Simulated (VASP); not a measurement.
Set up this calculation in VASP 6.6.1, as the native input.

```yaml
Task: single point
Functional: LDA
Potentials_or_basis: VASP PAW LDA potentials, release 64 (Ti_sv)
Cutoff: 500 eV
k_mesh: 7 × 7 × 4
Occupations: methfessel-paxton, width 0.02 eV
Spin: no spin polarisation
Dipole_correction: no
Further_INCAR_settings: ALGO = Normal; EDIFF = 1e-06; NBANDS = 19
```

The structure of Ti lies in POSCAR:

```
Ti
1.0
    2.8649233776      0.0000000000      0.0000000000
   -1.4324616888      2.4810964249      0.0000000000
    0.0000000000      0.0000000000      4.5450353808
Ti
2
Direct
    0.3333333333      0.6666666667      0.2500000000
    0.6666666667      0.3333333333      0.7500000000
```

These files were run (other wordings do the same):

INCAR

```
SYSTEM = Ti
PREC = Accurate
ENCUT = 500
EDIFF = 1E-6
ISMEAR = 1
SIGMA = 0.02
LREAL = .False.
LASPH = .True.
NELM = 120
ALGO = Normal
ISIF = 2
LWAVE = .False.
LCHARG = .True.
LELF = .True.
LVHAR = .True.
NBANDS = 19
GGA_COMPAT = .False.
```

KPOINTS

```
Automatic mesh
0
Gamma
  7 7 4
  0 0 0
```

Potentials or basis: VASP PAW LDA potentials, release 64 (Ti_sv).

Launch:

```bash
$ cat potpaw_LDA.64/Ti_sv/POTCAR > POTCAR
$ mpirun -np 1 vasp_std > vasp.out
```

Results of the run:

* Pressure: -0.3 GPa
* Band gap on the k mesh: zero (bands 12 and 13 overlap by 0.94 eV)

Caveat: the k points lie up to 0.36 Å⁻¹ apart, too coarse for converged energies and pressures of a metal.

Wall time 24 s on 1 thread of Intel Xeon 8481C, on a shared host, peak memory 0.14 GiB.
